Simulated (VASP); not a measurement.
# Co (P6_3/mmc) in VASP: notebook

Co is run at these levels: r2SCAN; tasks: single point.

Everything below comes from runs of VASP 6.6.1. Logs are shortened: lines on timing, memory, paths and dates and some standing lists are left out, and cuts for length are marked.

## 1. The cell of the first run

It takes space group P6_3/mmc (No. 194, hexagonal). Conventional cell: a = 2.427 Å, b = 2.427 Å, c = 3.913 Å, α = 90.00°, β = 90.00°, γ = 120.00°. Co (site symmetry -6m2) has 12 Co at 2.41 to 2.43 Å within 3.2 Å.

## 2. Single point, r2SCAN

The input, POSCAR:

```
Co
1.0
    2.4271453599      0.0000000000      0.0000000000
   -1.2135726799      2.1019695403      0.0000000000
    0.0000000000      0.0000000000      3.9126468420
Co
2
Direct
    0.3333333333      0.6666666667      0.2500000000
    0.6666666667      0.3333333333      0.7500000000
```

The input, INCAR.step1:

```
PREC = Accurate
ENCUT = 520
ISMEAR = 0
SIGMA = 0.6
LREAL = False
LASPH = True
NELM = 100
NBANDS = 16
GGA = PE
ALGO = Normal
EDIFF = 1E-4
LWAVE = True
LCHARG = False
```

The input, INCAR.step2:

```
PREC = Accurate
ENCUT = 520
EDIFF = 1E-6
ISMEAR = 0
SIGMA = 0.6
LREAL = False
LASPH = True
NELM = 100
ALGO = Normal
ISIF = 2
LWAVE = False
LCHARG = False
METAGGA = R2SCAN
LMIXTAU = True
NBANDS = 16
ISTART = 1
```

The input, KPOINTS:

```
Automatic mesh
0
Gamma
  15 15 8
```

Potentials or basis: VASP PAW PBE potentials, release 64 (Co).

Launch:

```
> cat potpaw_PBE.64/Co/POTCAR > POTCAR
> cp INCAR.step1 INCAR
> mpirun -np 1 vasp_std > vasp.out
> cp INCAR.step2 INCAR
> mpirun -np 1 vasp_std > vasp.out
```

OUTCAR:

```text
PREC = Accurate
   ENCUT = 520
   EDIFF = 1E-6
   ISMEAR = 0
   LREAL = False
   LASPH = True
   NELM = 100
   ISIF = 2
   METAGGA = R2SCAN
   ISTART = 1

 ion  position               nearest neighbor table
   1  0.333  0.667  0.250-   2 2.41   2 2.41   2 2.41   2 2.41   2 2.41   2 2.41
   2  0.667  0.333  0.750-   1 2.41   1 2.41   1 2.41   1 2.41   1 2.41   1 2.41

  LATTYP: Found a hexagonal cell.
 ALAT       =     2.4271453599
 C/A-ratio  =     1.6120364716

  Lattice vectors:

 A1 = (   2.4271453599,   0.0000000000,   0.0000000000)
 A2 = (  -1.2135726799,   2.1019695403,   0.0000000000)
 A3 = (   0.0000000000,   0.0000000000,   3.9126468420)

Analysis of symmetry for initial positions (statically):
=====================================================================
 Subroutine PRICEL returns:
 Original cell was already a primitive cell.

 Routine SETGRP: Setting up the symmetry group for a
 hexagonal supercell.

 Subroutine GETGRP returns: Found 24 space group operations
 (whereof 12 operations were pure point group operations)
 out of a pool of 24 trial point group operations.

The static configuration has the point symmetry D_3d.
 The point group associated with its full space group is D_6h.

Analysis of symmetry for dynamics (positions and initial velocities):
=====================================================================
 Subroutine PRICEL returns:
 Original cell was already a primitive cell.

 Routine SETGRP: Setting up the symmetry group for a
 hexagonal supercell.

 Subroutine GETGRP returns: Found 24 space group operations
 (whereof 12 operations were pure point group operations)
 out of a pool of 24 trial point group operations.

The dynamic configuration has the point symmetry D_3d.
 The point group associated with its full space group is D_6h.

 Subroutine INISYM returns: Found 24 space group operations
 (whereof 12 operations are pure point group operations),
 and found     1 'primitive' translations

----------------------------------------------------------------------------------------

                                     Primitive cell

  volume of cell :      19.9615

  direct lattice vectors                    reciprocal lattice vectors
     2.427145360  0.000000000  0.000000000     0.412006638  0.237872143  0.000000000
    -1.213572680  2.101969540  0.000000000     0.000000000  0.475744287  0.000000000
     0.000000000  0.000000000  3.912646842     0.000000000  0.000000000  0.255581462

  length of vectors
     2.427145360  2.427145360  3.912646842     0.475744287  0.475744287  0.255581462

  position of ions in fractional coordinates (direct lattice)
     0.333333333  0.666666667  0.250000000
     0.666666667  0.333333333  0.750000000

  ion indices of the primitive-cell ions
   primitive index   ion index
                 1           1
                 2           2

----------------------------------------------------------------------------------------

 KPOINTS: Automatic mesh

Automatic generation of k-mesh.
 Grid dimensions read from file:
 generate k-points for:   15   15    8

 Generating k-lattice:

  Cartesian coordinates                     Fractional coordinates (reciprocal lattice)
     0.027467109  0.015858143  0.000000000     0.066666667  0.000000000  0.000000000
     0.000000000  0.031716286  0.000000000     0.000000000  0.066666667  0.000000000
     0.000000000  0.000000000  0.031947683     0.000000000  0.000000000  0.125000000

  Length of vectors
     0.031716286  0.031716286  0.031947683

  Shift w.r.t. Gamma in fractional coordinates (k-lattice)
     0.000000000  0.000000000  0.000000000

 Subroutine IBZKPT returns following result:
 ===========================================

 Found    135 irreducible k-points:

 Following reciprocal coordinates:
            Coordinates               Weight
  0.000000  0.000000  0.000000      1.000000
  0.066667 -0.000000  0.000000      6.000000
  0.133333 -0.000000  0.000000      6.000000
  0.200000  0.000000  0.000000      6.000000
  0.266667 -0.000000  0.000000      6.000000
  0.333333  0.000000  0.000000      6.000000
[... 16 lines left out ...]
  0.333333  0.200000  0.000000     12.000000
  0.400000  0.200000  0.000000      6.000000
 [... further k-points ...]
   k-points           NKPTS =    135   k-points in BZ     NKDIM =    135   number of bands    NBANDS=     16
   number of dos      NEDOS =    301   number of ions     NIONS =      2
   total plane-waves  NPLWV =   9720
   dimension x,y,z NGX =    18 NGY =   18 NGZ =   30
   dimension x,y,z NGXF=    36 NGYF=   36 NGZF=   60
   ions per type =               2
   NGX,Y,Z   is equivalent  to a cutoff of  12.33, 12.33, 12.75 a.u.
   NGXF,Y,Z  is equivalent  to a cutoff of  24.66, 24.66, 25.49 a.u.
 SYSTEM =  unknown system
   PREC   = accura    normal or accurate (medium, high low for compatibility)
   ISTART =      1    job   : 0-new  1-cont  2-samecut
   ICHARG =      0    charge: 1-file 2-atom 10-const
   ISPIN  =      1    spin polarized calculation?
   LNONCOLLINEAR =      F non collinear calculations
   LSORBIT =      F    spin-orbit coupling
   LASPH  =      T    aspherical Exc in radial PAW
   ENCUT  =  520.0 eV  38.22 Ry    6.18 a.u.   4.51  4.51  7.27*2*pi/ulx,y,z
   NELM   =    100;   NELMIN=  2; NELMDL=  0     # of ELM steps
   EDIFF  = 0.1E-05   stopping-criterion for ELM
   LREAL  =      F    real-space projection
   EDIFFG = 0.1E-04   stopping-criterion for IOM
   NSW    =      0    number of steps for IOM
   IBRION =     -1    ionic relax: 0-MD 1-quasi-New 2-CG
   NFREE  =      0    steps in history (QN), initial steepest desc. (CG)
   ISIF   =      2    stress and relaxation
   ISYM   =      2    0-nonsym 1-usesym 2-fastsym
   POTIM  = 0.5000    time-step for ionic-motion
   TEBEG  =    0.0;   TEEND  =   0.0 temperature during run
   PSTRESS=    0.0 pullay stress
   NELECT =      18.0000    total number of electrons
   NUPDOWN=      -1.0000    fix difference up-down
   EMIN   =  10.00;   EMAX   =-10.00  energy-range for DOS
   EFERMI =   0.00;   METHOD = LEGACY
   ISMEAR =     0;   SIGMA  =   0.60  broadening in eV -4-tet -1-fermi 0-gaus
   EFERMI_NEDOS =   21; number of points for ismear=-14 and -15
   IALGO  =     38    algorithm
   IMIX   =      4    mixing-type and parameters
     AMIX     =   0.40;   BMIX     =  1.00
     AMIX_MAG =   1.60;   BMIX_MAG =  1.00
  volume/ion in A,a.u.               =       9.98        67.35
  Fermi-wavevector in a.u.,A,eV,Ry     =   1.581617  2.988823 34.035150  2.501513
  Thomas-Fermi vector in A             =   2.681665
   LORBIT       =      0    0 simple, 1 ext, 2 COOP (PROOUT), +10 PAW based schemes
   METAGGA = R2SCAN    functional components
   LHFCALC =     F    Hartree Fock is set to
   AEXX    =    0.0000 exact exchange contribution
   IVDW    =     0    specifies the selected vdW correction
   LEPSILON=     F    determine dielectric tensor
   LRPA    =     F    only Hartree local field effects (RPA)
 non-spin polarized calculation
 Gauss-broadening in eV      SIGMA  =   0.60
  energy-cutoff  :      520.00
  volume of cell :       19.96
 maximum number of plane-waves:       556
 NGX is ok and might be reduce to    18
   NGX =  9   NGY =  9   NGZ = 15

 number of electron      17.9999995 magnetization

 Free energy of the ion-electron system (eV)
  ---------------------------------------------------
  ext. energy  EPLUGINS =         0.00000000
  ---------------------------------------------------
  free energy    TOTEN  =       -25.83668207 eV

  energy without entropy =      -25.07815205  energy(sigma->0) =      -25.45741706

 E-fermi :  11.2487     XC(G=0): -15.1868

 val. band max:       11.2462582758   @ k =   0.2667   0.1333   0.3750
 cond. band min:      11.2522971792   @ k =   0.2000   0.0000   0.3750
 fundamental gap:      0.0060389034
 Fermi energy:        11.2487407312

 k-point     1 :       0.0000    0.0000    0.0000
  band No.  band energies     occupation
      1       1.4608      2.00000
      2       5.9990      2.00000
      3       9.2483      2.00000
      4       9.2550      2.00000
      5       9.2550      2.00000
      6       9.6510      1.99983
[... 8 lines left out ...]
     15      38.4305      0.00000
     16      38.7111      0.00000

 k-point     2 :       0.0667   -0.0000    0.0000
  band No.  band energies     occupation
      1       1.6341      2.00000
      2       6.1101      2.00000
      3       9.0242      2.00000
      4       9.3431      1.99999
      5       9.4461      1.99998
      6       9.6059      1.99989
[... 8 lines left out ...]
     15      36.2502      0.00000
     16      36.8310      0.00000

 k-point     3 :       0.1333   -0.0000    0.0000
  band No.  band energies     occupation
      1       2.1424      2.00000
      2       6.4103      2.00000
      3       8.7410      2.00000
      4       9.1492      2.00000
      5       9.4461      1.99998
      6       9.5979      1.99990
[... 8 lines left out ...]
     15      34.6599      0.00000
     16      35.1113      0.00000

 k-point     4 :       0.2000    0.0000    0.0000
  band No.  band energies     occupation
      1       2.9472      2.00000
      2       6.7806      2.00000
      3       8.3831      2.00000
      4       8.4542      2.00000
      5       9.2962      2.00000
      6       9.6455      1.99984
[... 8 lines left out ...]
     15      32.6742      0.00000
     16      34.2732      0.00000

 k-point     5 :       0.2667   -0.0000    0.0000
  band No.  band energies     occupation
      1       3.9671      2.00000
      2       6.9915      2.00000
      3       7.7639      2.00000
      4       8.2943      2.00000
      5       9.2423      2.00000
      6       9.4373      1.99998
[... 8 lines left out ...]
     15      30.9331      0.00000
     16      32.5169      0.00000

 k-point     6 :       0.3333    0.0000    0.0000
  band No.  band energies     occupation
      1       5.0391      2.00000
      2       6.9169      2.00000
      3       7.3003      2.00000
      4       8.3239      2.00000
      5       9.2538      2.00000
      6       9.3735      1.99999
[... 8 lines left out ...]
     15      29.5026      0.00000
     16      29.9421      0.00000

 k-point     7 :       0.4000   -0.0000    0.0000
  band No.  band energies     occupation
      1       5.8910      2.00000
      2       6.7306      2.00000
      3       6.9927      2.00000
      4       8.5191      2.00000
      5       9.1185      2.00000
      6       9.3349      1.99999
[... 8 lines left out ...]
     15      27.6260      0.00000
     16      28.4673      0.00000

 k-point     8 :       0.4667    0.0000    0.0000
  band No.  band energies     occupation
      1       6.3408      2.00000
      2       6.5586      2.00000
      3       6.8395      2.00000
      4       8.7725      2.00000
      5       9.0470      2.00000
      6       9.2642      2.00000
[... 8 lines left out ...]
     15      25.8066      0.00000
     16      27.5374      0.00000

 k-point     9 :       0.0667    0.0667    0.0000
  band No.  band energies     occupation
      1       1.9751      2.00000
      2       6.3173      2.00000
      3       8.8154      2.00000
      4       9.3910      1.99999
      5       9.5017      1.99996
      6       9.5357      1.99995
[... 8 lines left out ...]
     15      33.5497      0.00000
     16      37.4632      0.00000
[... 172 lines left out ...]
 k-point    19 :       0.3333    0.1333    0.0000
  band No.  band energies     occupation
      1       6.2623      2.00000
      2       6.9753      2.00000
      3       7.0398      2.00000
      4       8.1492      2.00000
      5       8.9146      2.00000
      6       9.3503      1.99999
[... 8 lines left out ...]
     15      24.9520      0.00000
     16      27.9671      0.00000

 k-point    20 :       0.4000    0.1333    0.0000
  band No.  band energies     occupation
      1       6.6586      2.00000
      2       6.8240      2.00000
      3       6.9154      2.00000
      4       8.3819      2.00000
      5       8.9189      2.00000
      6       9.2014      2.00000
[... 8 lines left out ...]
     15      24.3434      0.00000
     16      26.0957      0.00000

 k-point    21 :       0.2000    0.2000    0.0000
  band No.  band energies     occupation
      1       5.3857      2.00000
      2       7.3584      2.00000
      3       7.4359      2.00000
      4       7.6818      2.00000
      5       8.9148      2.00000
      6       9.4055      1.99999
[... 8 lines left out ...]
     15      24.4650      0.00000
     16      31.4762      0.00000

 k-point    22 :       0.2667    0.2000    0.0000
  band No.  band energies     occupation
      1       6.3036      2.00000
      2       7.1427      2.00000
      3       7.3182      2.00000
      4       7.7163      2.00000
      5       8.8094      2.00000
      6       9.4015      1.99999
[... 8 lines left out ...]
     15      23.5998      0.00000
     16      29.4893      0.00000

 k-point    23 :       0.3333    0.2000    0.0000
  band No.  band energies     occupation
      1       6.8570      2.00000
      2       7.0135      2.00000
      3       7.1412      2.00000
      4       7.9458      2.00000
      5       8.8028      2.00000
      6       9.1929      2.00000
[... 8 lines left out ...]
     15      23.7576      0.00000
     16      27.3465      0.00000

 k-point    24 :       0.4000    0.2000    0.0000
  band No.  band energies     occupation
      1       6.9707      2.00000
      2       7.0063      2.00000
      3       7.0699      2.00000
      4       8.0898      2.00000
      5       8.8361      2.00000
      6       9.0832      2.00000
[... 8 lines left out ...]
     15      24.2044      0.00000
     16      26.0182      0.00000

 [... further k-points ...]

------------------------ aborting loop because EDIFF is reached ----------------------------------------

  FORCE on cell =-STRESS in cart. coord.  units (eV):
  Direction    XX          YY          ZZ          XY          YZ          ZX
  --------------------------------------------------------------------------------------
  -------------------------------------------------------------------------------------
  Total        0.4282564      0.4282564      0.3636468      0.0000000      0.0000000      0.0000000
  in kB       34.3733247     34.3733247     29.1875379      0.0000000      0.0000000      0.0000000
  external PRESSURE =      32.6447291 kB  Pullay stress =       0.0000000 kB

 VOLUME and BASIS-vectors are now :
 -----------------------------------------------------------------------------
  energy-cutoff  :      520.00
  volume of cell :       19.96
      direct lattice vectors                 reciprocal lattice vectors
     2.427145360  0.000000000  0.000000000     0.412006638  0.237872143  0.000000000
    -1.213572680  2.101969540  0.000000000     0.000000000  0.475744287  0.000000000
     0.000000000  0.000000000  3.912646842     0.000000000  0.000000000  0.255581462

 POSITION                                       TOTAL-FORCE (eV/Angst)
 -----------------------------------------------------------------------------------
     -0.00000      1.40131      0.97816        -0.000000      0.000000      0.000000
      1.21357      0.70066      2.93449         0.000000     -0.000000      0.000000
 -----------------------------------------------------------------------------------
    total drift:                                0.000000     -0.000000     -0.000000

  FREE ENERGIE OF THE ION-ELECTRON SYSTEM (eV)
  ---------------------------------------------------
  free  energy   TOTEN  =       -25.8366820661 eV

  energy  without entropy=      -25.0781520547  energy(sigma->0) =      -25.45741706
```

Wall time 2.3 min (1 thread of Intel Xeon Platinum 8259CL at 2.50GHz (Skylake/Cascade Lake), shared host); peak memory 0.16 GiB.

What came out:

```yaml
Free_energy: -25.8367 eV
Pressure: 3.3 GPa
Band_gap_on_the_k_mesh: zero (bands 9 and 10 overlap by 1.69 eV)
```

Levels at points of the mesh, in eV from the Fermi level:
| k point | band 6 | band 7 | band 8 | band 9 | band 10 | band 11 | band 12 | band 13 |
| --- | --- | --- | --- | --- | --- | --- | --- | --- |
| (0.00, 0.00, 0.00) | -1.60 | -1.60 | -1.19 | -1.19 | -0.14 | 0.15 | 0.15 | 7.97 |
| (0.00, 0.00, 0.50) | -2.08 | -2.08 | -2.08 | -0.21 | -0.21 | -0.21 | -0.21 | 16.94 |

Caveat: the cell stands under pressure; so wide a smearing shifts energies and pressures; the PAW data sets were made with another functional, which shifts forces and pressure a little; the run has no spin polarisation.

## 3. Single point, r2SCAN

POSCAR is that of step 2.

The input, INCAR.step1:

```
ALGO = Normal ; EDIFF = 1E-4
ENCUT = 520 ; GGA = PE
ISMEAR = 0 ; LASPH = T
LCHARG = F ; LREAL = F
LWAVE = T ; NBANDS = 16
NELM = 80 ; PREC = Accurate
SIGMA = 1.0
```

The input, INCAR.step2:

```
ALGO = Normal ; EDIFF = 1E-6
ENCUT = 520 ; ISIF = 2
ISMEAR = 0 ; ISTART = 1
LASPH = T ; LCHARG = F
LMIXTAU = T ; LREAL = F
LWAVE = F ; METAGGA = R2SCAN
NBANDS = 16 ; NELM = 80
PREC = Accurate ; SIGMA = 1.0
```

The input, KPOINTS:

```
k-points
0
Gamma
  15 15 8
```

Potentials or basis: VASP PAW PBE potentials, release 64 (Co).

Launch:

```
> cat potpaw_PBE.64/Co/POTCAR > POTCAR
> cp INCAR.step1 INCAR
> mpirun -np 1 vasp_std > vasp.out
> cp INCAR.step2 INCAR
> mpirun -np 1 vasp_std > vasp.out
```

Run time: 2.4 min. Hardware: 1 thread of Intel Xeon Platinum 8259CL at 2.50GHz (Skylake/Cascade Lake), shared host; peak memory 0.16 GiB.

The run converged. Its results:

```yaml
Free_energy: -26.4407 eV
Pressure: 7.9 GPa
Band_gap_on_the_k_mesh: zero (bands 9 and 10 overlap by 1.70 eV)
```

Stress tensor (GPa, compression positive):
```
7.69 0.00 0.00
0.00 7.69 0.00
0.00 0.00 8.19
```

Levels at points of the mesh, in eV from the Fermi level:
| k point | band 5 | band 6 | band 7 | band 8 | band 9 | band 10 | band 11 | band 12 | band 13 | band 14 |
| --- | --- | --- | --- | --- | --- | --- | --- | --- | --- | --- |
| (0.00, 0.00, 0.00) | -2.01 | -1.61 | -1.61 | -1.20 | -1.20 | -0.18 | 0.15 | 0.15 | 7.95 | 23.52 |
| (0.00, 0.00, 0.50) | -2.09 | -2.09 | -2.09 | -2.09 | -0.22 | -0.22 | -0.22 | -0.22 | 16.91 | 16.91 |

Caveat: the cell stands under pressure; so wide a smearing shifts energies and pressures; the PAW data sets were made with another functional, which shifts forces and pressure a little; the run has no spin polarisation. Spin polarisation is off, so any magnetic state and its effect on volume and gap are missing.

(Part 1 of 2 ends here.)
